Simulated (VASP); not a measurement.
A run of VASP 6.6.1:

Contents of INCAR:

```
PREC = Accurate ; ENCUT = 600
EDIFF = 1E-6 ; ISMEAR = 0
SIGMA = 0.02 ; LREAL = F
LASPH = T ; NELM = 120
ALGO = Normal ; ISIF = 2
LWAVE = F ; LCHARG = T
GGA = PS ; LELF = T
LVHAR = T ; NBANDS = 35
GGA_COMPAT = F
```

Contents of KPOINTS:

```
Automatic mesh
0
Gamma
  8 8 4
```

POSCAR

```
Ta2O5
1.0
    3.8392395853      0.0000000000     -0.0291670577
    0.0000000000      3.8588908001      0.0000000000
   -1.8674884794      0.0000000000      6.5154776743
Ta O
2 5
Direct
    0.6462130813      0.0000000000      0.7922593101
    0.3537869187      0.0000000000      0.2077406899
    0.6498406005      0.5000000000      0.7990662147
    0.3501593995      0.5000000000      0.2009337853
    0.1852442476      0.0000000000      0.8702829923
    0.8147557524      0.0000000000      0.1297170077
    0.5000000000      0.0000000000      0.5000000000
```

Potentials or basis: VASP PAW PBE potentials, release 64 (Ta_pv, O).

Launch:

```sh
$ cat potpaw_PBE.64/Ta_pv/POTCAR potpaw_PBE.64/O/POTCAR > POTCAR
$ mpirun -np 1 vasp_std > vasp.out
```

Hardware: 1 thread of Oxide Virtual Turin-like Processor, with other jobs on the host.

Question: Estimate the wall time of this run.

Answer: Run time: 6.4 min on 1 thread of Oxide Virtual Turin-like Processor (shared host), peak memory 0.39 GiB. Counts: scf iterations 16, k points 90.
